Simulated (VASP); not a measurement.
# NbIn2Se3: single point with PBE

Crystal: NbIn2Se3.

```xyz
6
Lattice="5.5039 0.0000 0.0000 -2.7520 4.7665 0.0000 0.0000 0.0000 5.2988" Properties=species:S:1:pos:R:3 pbc="T T T"
Nb    0.0000    0.0000    0.0000
In    0.0000    3.1777    0.0000
In    2.7520    1.5888    0.0000
Se    0.0000    3.1777    2.6494
Se    2.7520    1.5888    2.6494
Se    0.0000    0.0000    2.6494
```

The cell was generated, and may not be a known phase.

```
Program                : VASP 6.6.1
Task                   : single point
Functional             : PBE
Potentials or basis    : VASP PAW PBE potentials, release 64 (Nb_sv, In_d, Se)
Cutoff                 : 500 eV
k mesh                 : 3 × 3 × 2
Occupations            : gaussian, width 0.15 eV
Spin                   : no spin polarisation
Dipole correction      : no
Further INCAR settings : ALGO = Normal; EDIFF = 1e-06; NBANDS = 38
```

* Pressure: -0.3 GPa
* Band gap on the k mesh: zero (an odd number of electrons rules out a gap without spin polarisation)

Stress tensor (GPa, compression positive):
```
-0.22  0.00  0.00
 0.00 -0.22  0.00
 0.00  0.00 -0.40
```

Levels at points of the mesh, in eV from the Fermi level:
```
           k point  band 25  band 26  band 27  band 28  band 29  band 30  band 31  band 32
(0.00, 0.00, 0.00)    -2.25    -1.08    -1.08    -0.94    -0.17    -0.17     1.21     1.50
(0.00, 0.00, 0.50)    -2.06    -2.06    -0.51     0.68     0.68     1.51     1.51     1.81
```

Wall time 40 s on 1 thread of Intel Xeon 8481C, on a shared host, peak memory 0.25 GiB.

Caveat: the k points lie up to 0.59 Å⁻¹ apart, too coarse for converged energies and pressures of a metal; spin-orbit coupling is left out, which moves the levels of the heavy elements; an odd number of electrons without spin polarisation forces a metal; a magnetic or distorted state may lie lower.
